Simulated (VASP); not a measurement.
Write the native input for VASP 6.6.1 that does the following.

```yaml
Task: single point
Functional: PBE
Potentials_or_basis: VASP PAW PBE potentials, release 64 (Ba_sv, O, Ti_sv)
Cutoff: 600 eV
k_mesh: 8 × 8 × 8
Occupations: gaussian, width 0.02 eV
Spin: no spin polarisation
Dipole_correction: no
Further_INCAR_settings: ALGO = Normal; EDIFF = 1e-06; NBANDS = 28
```

The structure of BaTiO3 lies in POSCAR:

```
BaTiO3
1.0
    4.0194532084      0.0000000000      0.0000000000
    0.0000000000      4.0194532084      0.0000000000
    0.0000000000      0.0000000000      4.0194532084
Ba O Ti
1 3 1
Direct
    0.0000000000      0.0000000000      0.0000000000
    0.5000000000      0.5000000000      0.0000000000
    0.0000000000      0.5000000000      0.5000000000
    0.5000000000      0.0000000000      0.5000000000
    0.5000000000      0.5000000000      0.5000000000
```

These files were run (other wordings do the same):

INCAR

```
SYSTEM = BaTiO3
ALGO = Normal ; EDIFF = 1E-6
ENCUT = 600 ; GGA = PE
GGA_COMPAT = .FALSE. ; ISIF = 2
ISMEAR = 0 ; LASPH = .TRUE.
LCHARG = .TRUE. ; LELF = .TRUE.
LREAL = .FALSE. ; LVHAR = .TRUE.
LWAVE = .FALSE. ; NBANDS = 28
NELM = 120 ; PREC = Accurate
SIGMA = 0.02
```

KPOINTS

```
k-points
0
G
  8 8 8
  0 0 0
```

Potentials or basis: VASP PAW PBE potentials, release 64 (Ba_sv, O, Ti_sv).

The run is started by

```console
$ cat potpaw_PBE.64/Ba_sv/POTCAR potpaw_PBE.64/O/POTCAR potpaw_PBE.64/Ti_sv/POTCAR > POTCAR
$ mpirun -np 1 vasp_std > vasp.out
```

It gave:

| Quantity | Value |
| --- | --- |
| Pressure | 1.5 GPa |
| Band gap on the k mesh | 1.72 eV (least direct gap 1.88 eV) |

Caveat: spin-orbit coupling is left out, which moves the levels of the heavy elements.

It took 56 s on 1 thread of Intel Xeon 8259CL, on a shared host, peak memory 0.23 GiB.
